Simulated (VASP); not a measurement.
Input of a VASP 6.6.1 run:

File POSCAR:

```
BP
1.0
    0.0000000000      2.2683156689      2.2683156689
    2.2683156689      0.0000000000      2.2683156689
    2.2683156689      2.2683156689      0.0000000000
B P
1 1
Direct
    0.0000000000      0.0000000000      0.0000000000
    0.2500000000      0.2500000000      0.2500000000
```

The input INCAR.step1:

```
SYSTEM = BP
PREC = Accurate
ENCUT = 500
EDIFF = 1E-8
ISMEAR = 0
SIGMA = 0.01
LREAL = .FALSE.
LASPH = .TRUE.
NELM = 60
ALGO = Normal
LWAVE = .TRUE.
LCHARG = .FALSE.
GGA = PE
```

Contents of INCAR.step2:

```
SYSTEM = BP
PREC = Accurate
ENCUT = 500
EDIFF = 1E-8
ISMEAR = 0
SIGMA = 0.01
LREAL = .FALSE.
LASPH = .TRUE.
NELM = 1
ALGO = Exact
LWAVE = .TRUE.
LCHARG = .FALSE.
GGA = PE
NBANDS = 35
LOPTICS = .TRUE.
ISTART = 1
```

File INCAR.step3:

```
SYSTEM = BP
PREC = Accurate
ENCUT = 500
EDIFF = 1E-8
ISMEAR = 0
SIGMA = 0.01
LREAL = .FALSE.
LASPH = .TRUE.
ALGO = EVGW0
LWAVE = .FALSE.
LCHARG = .FALSE.
GGA = PE
NELMGW = 1
NBANDS = 35
ENCUTGW = 150.0
NOMEGA = 48
PRECFOCK = Fast
ISTART = 1
NBANDSGW = 12
```

The input KPOINTS:

```
regular mesh
0
G
  12 12 12
  0 0 0
```

Potentials or basis: VASP PAW PBE potentials, release 64 (B_GW, P_GW).

Launch:

```sh
$ cat potpaw_PBE.64/B_GW/POTCAR potpaw_PBE.64/P_GW/POTCAR > POTCAR
$ cp INCAR.step1 INCAR
$ mpirun -np 1 vasp_std > vasp.out
$ cp INCAR.step2 INCAR
$ mpirun -np 1 vasp_std > vasp.out
$ cp INCAR.step3 INCAR
$ mpirun -np 1 vasp_std > vasp.out
```

Task: Estimate the quasiparticle gap.

Result: 1.86 eV.

Task: Estimate the least direct quasiparticle gap.

Result: 4.30 eV.

Task: What does it give for the least direct gap of the starting levels on the mesh?

Result: 3.41 eV.

Caveat: bands, screening cutoff and mesh are small and nothing is extrapolated, so the quasiparticle values aren't converged.

The VASP run behind this (2 atoms in its input) needed 77 min on one MPI rank of Intel Xeon 8259CL. The host was shared, so the time is rough.
